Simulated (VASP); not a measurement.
# PbS (Fm-3m) in VASP: a series of runs

Runs on PbS. Level: PBE. Tasks: single point.

Program: VASP 6.6.1. These are calculated values, not measurements. Logs are shortened: lines on timing, memory, paths and dates and some standing lists are left out, and cuts for length are marked.

## 1. The cell of the first run

It takes space group Fm-3m (No. 225, cubic). Conventional cell: a = 5.722 Å, b = 5.722 Å, c = 5.722 Å, α = 90.00°, β = 90.00°, γ = 90.00°. Pb (site symmetry m-3m) has 6 S at 2.86 Å within 3.8 Å. S (site symmetry m-3m) has 6 Pb at 2.86 Å within 3.8 Å.

## 2. Single point, PBE

File INCAR:

```
SYSTEM = PbS
PREC = Accurate
ENCUT = 500
EDIFF = 1E-6
ISMEAR = 0
SIGMA = 0.01
LREAL = .False.
LASPH = .True.
NELM = 120
ALGO = Normal
ISIF = 2
LWAVE = .False.
LCHARG = .False.
GGA = PE
NBANDS = 17
GGA_COMPAT = .False.
```

File KPOINTS:

```
Automatic mesh
0
Gamma
  6 6 6
  0 0 0
```

File POSCAR:

```
PbS
1.0
    0.0000000000      2.8610205329      2.8610205329
    2.8610205329      0.0000000000      2.8610205329
    2.8610205329      2.8610205329      0.0000000000
Pb S
1 1
Direct
    0.0000000000      0.0000000000      0.0000000000
    0.5000000000      0.5000000000      0.5000000000
```

Potentials or basis: VASP PAW PBE potentials, release 64 (Pb_d, S).

Launch:

```bash
cat potpaw_PBE.64/Pb_d/POTCAR potpaw_PBE.64/S/POTCAR > POTCAR
mpirun -np 1 vasp_std > vasp.out
```

OUTCAR:

```text
SYSTEM = PbS
   PREC = Accurate
   ENCUT = 500
   EDIFF = 1E-6
   ISMEAR = 0
   LREAL = .False.
   LASPH = .True.
   NELM = 120
   ISIF = 2
   GGA = PE

 ion  position               nearest neighbor table
   1  0.000  0.000  0.000-   2 2.86   2 2.86   2 2.86   2 2.86   2 2.86   2 2.86
   2  0.500  0.500  0.500-   1 2.86   1 2.86   1 2.86   1 2.86   1 2.86   1 2.86

  LATTYP: Found a face centered cubic cell.
 ALAT       =     5.7220410658

  Lattice vectors:

 A1 = (   0.0000000000,   2.8610205329,   2.8610205329)
 A2 = (   2.8610205329,   0.0000000000,   2.8610205329)
 A3 = (   2.8610205329,   2.8610205329,   0.0000000000)

Analysis of symmetry for initial positions (statically):
=====================================================================
 Subroutine PRICEL returns:
 Original cell was already a primitive cell.

 Routine SETGRP: Setting up the symmetry group for a
 face centered cubic supercell.

 Subroutine GETGRP returns: Found 48 space group operations
 (whereof 48 operations were pure point group operations)
 out of a pool of 48 trial point group operations.

The static configuration has the point symmetry O_h .

Analysis of symmetry for dynamics (positions and initial velocities):
=====================================================================
 Subroutine PRICEL returns:
 Original cell was already a primitive cell.

 Routine SETGRP: Setting up the symmetry group for a
 face centered cubic supercell.

 Subroutine GETGRP returns: Found 48 space group operations
 (whereof 48 operations were pure point group operations)
 out of a pool of 48 trial point group operations.

The dynamic configuration has the point symmetry O_h .

 Subroutine INISYM returns: Found 48 space group operations
 (whereof 48 operations are pure point group operations),
 and found     1 'primitive' translations

----------------------------------------------------------------------------------------

                                     Primitive cell

  volume of cell :      46.8374

  direct lattice vectors                    reciprocal lattice vectors
     0.000000000  2.861020533  2.861020533    -0.174762814  0.174762814  0.174762814
     2.861020533  0.000000000  2.861020533     0.174762814 -0.174762814  0.174762814
     2.861020533  2.861020533  0.000000000     0.174762814  0.174762814 -0.174762814

  length of vectors
     4.046094040  4.046094040  4.046094040     0.302698074  0.302698074  0.302698074

  position of ions in fractional coordinates (direct lattice)
     0.000000000  0.000000000  0.000000000
     0.500000000  0.500000000  0.500000000

  ion indices of the primitive-cell ions
   primitive index   ion index
                 1           1
                 2           2

----------------------------------------------------------------------------------------

 KPOINTS: Automatic mesh

Automatic generation of k-mesh.
 Grid dimensions read from file:
 generate k-points for:    6    6    6

 Generating k-lattice:

  Cartesian coordinates                     Fractional coordinates (reciprocal lattice)
    -0.029127136  0.029127136  0.029127136     0.166666667  0.000000000  0.000000000
     0.029127136 -0.029127136  0.029127136     0.000000000  0.166666667  0.000000000
     0.029127136  0.029127136 -0.029127136     0.000000000  0.000000000  0.166666667

  Length of vectors
     0.050449679  0.050449679  0.050449679

  Shift w.r.t. Gamma in fractional coordinates (k-lattice)
     0.000000000  0.000000000  0.000000000

 Subroutine IBZKPT returns following result:
 ===========================================

 Found     16 irreducible k-points:

 Following reciprocal coordinates:
            Coordinates               Weight
  0.000000  0.000000  0.000000      1.000000
  0.166667  0.000000  0.000000      8.000000
  0.333333  0.000000  0.000000      8.000000
  0.500000  0.000000  0.000000      4.000000
  0.166667  0.166667  0.000000      6.000000
  0.333333  0.166667  0.000000     24.000000
[... 8 lines left out ...]
 -0.333333  0.333333  0.166667     24.000000
 -0.333333  0.500000  0.166667     12.000000
   k-points           NKPTS =     16   k-points in BZ     NKDIM =     16   number of bands    NBANDS=     17
   number of dos      NEDOS =    301   number of ions     NIONS =      2
   total plane-waves  NPLWV =  27000
   dimension x,y,z NGX =    30 NGY =   30 NGZ =   30
   dimension x,y,z NGXF=    60 NGYF=   60 NGZF=   60
   ions per type =               1   1
   NGX,Y,Z   is equivalent  to a cutoff of  12.33, 12.33, 12.33 a.u.
   NGXF,Y,Z  is equivalent  to a cutoff of  24.65, 24.65, 24.65 a.u.
 SYSTEM =  PbS
   PREC   = accura    normal or accurate (medium, high low for compatibility)
   ISTART =      0    job   : 0-new  1-cont  2-samecut
   ICHARG =      2    charge: 1-file 2-atom 10-const
   ISPIN  =      1    spin polarized calculation?
   LNONCOLLINEAR =      F non collinear calculations
   LSORBIT =      F    spin-orbit coupling
   LASPH  =      T    aspherical Exc in radial PAW
   ENCUT  =  500.0 eV  36.75 Ry    6.06 a.u.   7.38  7.38  7.38*2*pi/ulx,y,z
   NELM   =    120;   NELMIN=  2; NELMDL= -5     # of ELM steps
   EDIFF  = 0.1E-05   stopping-criterion for ELM
   LREAL  =      F    real-space projection
   EDIFFG = 0.1E-04   stopping-criterion for IOM
   NSW    =      0    number of steps for IOM
   IBRION =     -1    ionic relax: 0-MD 1-quasi-New 2-CG
   NFREE  =      0    steps in history (QN), initial steepest desc. (CG)
   ISIF   =      2    stress and relaxation
   ISYM   =      2    0-nonsym 1-usesym 2-fastsym
   POTIM  = 0.5000    time-step for ionic-motion
   TEBEG  =    0.0;   TEEND  =   0.0 temperature during run
   PSTRESS=    0.0 pullay stress
   NELECT =      20.0000    total number of electrons
   NUPDOWN=      -1.0000    fix difference up-down
   EMIN   =  10.00;   EMAX   =-10.00  energy-range for DOS
   EFERMI =   0.00;   METHOD = LEGACY
   ISMEAR =     0;   SIGMA  =   0.01  broadening in eV -4-tet -1-fermi 0-gaus
   EFERMI_NEDOS =   21; number of points for ismear=-14 and -15
   IALGO  =     38    algorithm
   IMIX   =      4    mixing-type and parameters
     AMIX     =   0.40;   BMIX     =  1.00
     AMIX_MAG =   1.60;   BMIX_MAG =  1.00
  volume/ion in A,a.u.               =      23.42       158.04
  Fermi-wavevector in a.u.,A,eV,Ry     =   1.232785  2.329625 20.677560  1.519758
  Thomas-Fermi vector in A             =   2.367541
   LORBIT       =      0    0 simple, 1 ext, 2 COOP (PROOUT), +10 PAW based schemes
   GGA     = PE    functional components
   LHFCALC =     F    Hartree Fock is set to
   AEXX    =    0.0000 exact exchange contribution
   IVDW    =     0    specifies the selected vdW correction
   LEPSILON=     F    determine dielectric tensor
   LRPA    =     F    only Hartree local field effects (RPA)
 non-spin polarized calculation
 Gauss-broadening in eV      SIGMA  =   0.01
  energy-cutoff  :      500.00
  volume of cell :       46.84
 maximum number of plane-waves:      1243
 NGX is ok and might be reduce to    30

 number of electron      20.0000002 magnetization

 Free energy of the ion-electron system (eV)
  ---------------------------------------------------
  ext. energy  EPLUGINS =         0.00000000
  ---------------------------------------------------
  free energy    TOTEN  =        -8.56051003 eV

  energy without entropy =       -8.56051003  energy(sigma->0) =       -8.56051003

 E-fermi :   7.4184     XC(G=0): -10.2118

 val. band max:        7.3741116413   @ k =   0.5000   0.0000   0.0000
 cond. band min:       7.4672864926   @ k =   0.5000   0.0000   0.0000
 fundamental gap:      0.0931748513
 Fermi energy:         7.4184009371

 k-point     1 :       0.0000    0.0000    0.0000
  band No.  band energies     occupation
      1      -9.7315      2.00000
      2      -9.7315      2.00000
      3      -9.7315      2.00000
      4      -9.7198      2.00000
      5      -9.7198      2.00000
      6      -7.3421      2.00000
[... 9 lines left out ...]
     16      13.7442      0.00000
     17      15.6074      0.00000

 k-point     2 :       0.1667    0.0000    0.0000
  band No.  band energies     occupation
      1      -9.7352      2.00000
      2      -9.7352      2.00000
      3      -9.7306      2.00000
      4      -9.7114      2.00000
      5      -9.7114      2.00000
      6      -7.0667      2.00000
[... 9 lines left out ...]
     16      14.4184      0.00000
     17      17.7615      0.00000

 k-point     3 :       0.3333    0.0000    0.0000
  band No.  band energies     occupation
      1      -9.7592      2.00000
      2      -9.7592      2.00000
      3      -9.7308      2.00000
      4      -9.6776      2.00000
      5      -9.6776      2.00000
      6      -6.3507      2.00000
[... 9 lines left out ...]
     16      15.8666      0.00000
     17      20.1520      0.00000

 k-point     4 :       0.5000    0.0000    0.0000
  band No.  band energies     occupation
      1      -9.7715      2.00000
      2      -9.7715      2.00000
      3      -9.7316      2.00000
      4      -9.6604      2.00000
      5      -9.6604      2.00000
      6      -5.8213      2.00000
[... 9 lines left out ...]
     16      17.2216      0.00000
     17      18.0958      0.00000
[... 183 lines left out ...]
      1      -9.8605      2.00000
      2      -9.7346      2.00000
      3      -9.7274      2.00000
      4      -9.6741      2.00000
      5      -9.6645      2.00000
      6      -5.7204      2.00000
[... 9 lines left out ...]
     16      18.0204      0.00000
     17      18.4942      0.00000

 k-point    15 :      -0.3333    0.3333    0.1667
  band No.  band energies     occupation
      1      -9.8797      2.00000
      2      -9.7349      2.00000
      3      -9.7064      2.00000
      4      -9.6998      2.00000
      5      -9.6507      2.00000
      6      -5.3138      2.00000
[... 9 lines left out ...]
     16      18.6793      0.00000
     17      19.2872      0.00000

 k-point    16 :      -0.3333    0.5000    0.1667
  band No.  band energies     occupation
      1      -9.9383      2.00000
      2      -9.7406      2.00000
      3      -9.7081      2.00000
      4      -9.6745      2.00000
      5      -9.6394      2.00000
      6      -5.1352      2.00000
[... 9 lines left out ...]
     16      19.4489      0.00000
     17      19.4504      0.00000

------------------------ aborting loop because EDIFF is reached ----------------------------------------

  FORCE on cell =-STRESS in cart. coord.  units (eV):
  Direction    XX          YY          ZZ          XY          YZ          ZX
  --------------------------------------------------------------------------------------
  -------------------------------------------------------------------------------------
  Total        2.8847097      2.8847097      2.8847097      0.0000000     -0.0000000      0.0000000
  in kB       98.6778724     98.6778724     98.6778724      0.0000000     -0.0000000      0.0000000
  external PRESSURE =      98.6778724 kB  Pullay stress =       0.0000000 kB

 VOLUME and BASIS-vectors are now :
 -----------------------------------------------------------------------------
  energy-cutoff  :      500.00
  volume of cell :       46.84
      direct lattice vectors                 reciprocal lattice vectors
     0.000000000  2.861020533  2.861020533    -0.174762814  0.174762814  0.174762814
     2.861020533  0.000000000  2.861020533     0.174762814 -0.174762814  0.174762814
     2.861020533  2.861020533  0.000000000     0.174762814  0.174762814 -0.174762814

 POSITION                                       TOTAL-FORCE (eV/Angst)
 -----------------------------------------------------------------------------------
      0.00000      0.00000      0.00000         0.000000     -0.000000      0.000000
      2.86102      2.86102      2.86102        -0.000000      0.000000     -0.000000
 -----------------------------------------------------------------------------------
    total drift:                               -0.000000      0.000000      0.000000

  FREE ENERGIE OF THE ION-ELECTRON SYSTEM (eV)
  ---------------------------------------------------
  free  energy   TOTEN  =        -8.5605100284 eV

  energy  without entropy=       -8.5605100284  energy(sigma->0) =       -8.56051003
```

It took 8.7 s on 1 thread of Intel Xeon 8481C, shared host; peak memory 0.17 GiB.

Results:

| Quantity | Value |
| --- | --- |
| Free energy | -8.5605 eV |
| Pressure | 9.9 GPa |
| Band gap on the k mesh | 0.09 eV |

Caveat: the cell stands under pressure; spin-orbit coupling is left out, which moves the levels of the heavy elements.

## 3. Single point, PBE

This run uses another cell than the first one, of 27.11 Å³/atom.

File INCAR:

```
SYSTEM = PbS
PREC = Accurate
ENCUT = 500
EDIFF = 1E-6
ISMEAR = 0
SIGMA = 0.01
LREAL = .FALSE.
LASPH = .TRUE.
NELM = 120
ALGO = Normal
ISIF = 2
LWAVE = .FALSE.
LCHARG = .TRUE.
GGA = PE
LELF = .TRUE.
LVHAR = .TRUE.
NBANDS = 17
GGA_COMPAT = .FALSE.
```

File KPOINTS:

```
Automatic mesh
0
G
  6 6 6
  0 0 0
```

File POSCAR:

```
PbS
1.0
    0.0000000000      3.0039505011      3.0039505011
    3.0039505011      0.0000000000      3.0039505011
    3.0039505011      3.0039505011      0.0000000000
Pb S
1 1
Direct
    0.0000000000      0.0000000000      0.0000000000
    0.5000000000      0.5000000000      0.5000000000
```

Potentials or basis: VASP PAW PBE potentials, release 64 (Pb_d, S).

Launch:

```bash
cat potpaw_PBE.64/Pb_d/POTCAR potpaw_PBE.64/S/POTCAR > POTCAR
mpirun -np 1 vasp_std > vasp.out
```

OUTCAR:

```text
SYSTEM = PbS
   PREC = Accurate
   ENCUT = 500
   EDIFF = 1E-6
   ISMEAR = 0
   LREAL = .FALSE.
   LASPH = .TRUE.
   NELM = 120
   ISIF = 2
   GGA = PE

 ion  position               nearest neighbor table
   1  0.000  0.000  0.000-   2 3.00   2 3.00   2 3.00   2 3.00   2 3.00   2 3.00
   2  0.500  0.500  0.500-   1 3.00   1 3.00   1 3.00   1 3.00   1 3.00   1 3.00

  LATTYP: Found a face centered cubic cell.
 ALAT       =     6.0079010022

  Lattice vectors:

 A1 = (   0.0000000000,   3.0039505011,   3.0039505011)
 A2 = (   3.0039505011,   0.0000000000,   3.0039505011)
[... 495 lines left out ...]

  FORCE on cell =-STRESS in cart. coord.  units (eV):
  Direction    XX          YY          ZZ          XY          YZ          ZX
  --------------------------------------------------------------------------------------
  -------------------------------------------------------------------------------------
  Total       -0.0213426     -0.0213426     -0.0213426     -0.0000000     -0.0000000     -0.0000000
  in kB       -0.6307391     -0.6307391     -0.6307391     -0.0000000     -0.0000000     -0.0000000
  external PRESSURE =      -0.6307391 kB  Pullay stress =       0.0000000 kB

 VOLUME and BASIS-vectors are now :
 -----------------------------------------------------------------------------
  energy-cutoff  :      500.00
  volume of cell :       54.21
      direct lattice vectors                 reciprocal lattice vectors
     0.000000000  3.003950501  3.003950501    -0.166447483  0.166447483  0.166447483
     3.003950501  0.000000000  3.003950501     0.166447483 -0.166447483  0.166447483
     3.003950501  3.003950501  0.000000000     0.166447483  0.166447483 -0.166447483

 POSITION                                       TOTAL-FORCE (eV/Angst)
 -----------------------------------------------------------------------------------
      0.00000      0.00000      0.00000         0.000000      0.000000      0.000000
      3.00395      3.00395      3.00395         0.000000      0.000000     -0.000000
 -----------------------------------------------------------------------------------
    total drift:                                0.000000     -0.000000     -0.000000

  FREE ENERGIE OF THE ION-ELECTRON SYSTEM (eV)
  ---------------------------------------------------
  free  energy   TOTEN  =        -8.7711272171 eV

  energy  without entropy=       -8.7711272171  energy(sigma->0) =       -8.77112722
```

Wall time 9.5 s (1 thread of Intel Xeon 8481C, shared host); peak memory 0.17 GiB.

What came out:

| Property | Result |
| --- | --- |
| Free energy | -8.7711 eV |
| Pressure | -0.1 GPa |
| Band gap on the k mesh | 0.50 eV |

Caveat: spin-orbit coupling is left out, which moves the levels of the heavy elements. A k mesh can miss the band edges.
